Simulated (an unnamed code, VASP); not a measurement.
One calculation of Yb, two programs

```
Yb
1.0
    -2.17980    2.17980    2.17980
     2.17980   -2.17980    2.17980
     2.17980    2.17980   -2.17980
Yb
1
Direct
  0.00000 0.00000 0.00000
```

Change from the starting cell: volume scaled by 1.04.

Alike in both runs: task single point; functional PBEsol; k mesh 9 × 9 × 9; occupations fermi-dirac, width 0.05 eV; collinear spin.

|  | VASP | unnamed code |
| --- | --- | --- |
| version | VASP 6.6.1 | unnamed code |
| potentials or method | VASP PAW PBE potentials, release 64 (Yb), cutoff 520 eV | all-electron LAPW, scalar-relativistic |

VASP gave:

| Property | Result |
| --- | --- |
| gap on the k mesh at the Fermi level (eV) | none |
| pressure (GPa) | -3.0 |
| net moment per atom (μB) | 0.00 |

Q: What did the unnamed code give for the same quantities?

A: gap on the k mesh at the Fermi level (eV): none; pressure (GPa): -3.7; net moment per atom (μB): 0.00.

VASP's potentials were made for PBE, not for PBEsol. A gap of «none» marks a metal or a gap that the smearing closes. The unnamed code ran all-electron here, and VASP with PAW potentials.

Neither program's run includes spin-orbit coupling. Noted on the unnamed code's run: the open f shell may have settled in a state that isn't the lowest.

Run times:

|  | VASP | unnamed code |
| --- | --- | --- |
| wall time | not given | 17 s |
| run on | 1 core | 2 threads |
| processor | AMD EPYC 7R13 (Zen 3) | Arm Neoverse V1 |
| launch command | `mpirun -np 1 vasp_std > vasp.out` | `dft run input.yaml --threads 2 --pin off --max-ram 6144MiB --backend cpu --events-out ev --progress --plain --runs-dir out` |

Each run was timed once on a host shared with other jobs, which can slow it. A run may also have computed things that aren't shown. The unnamed code was a development build. These times show the scale of the cost.
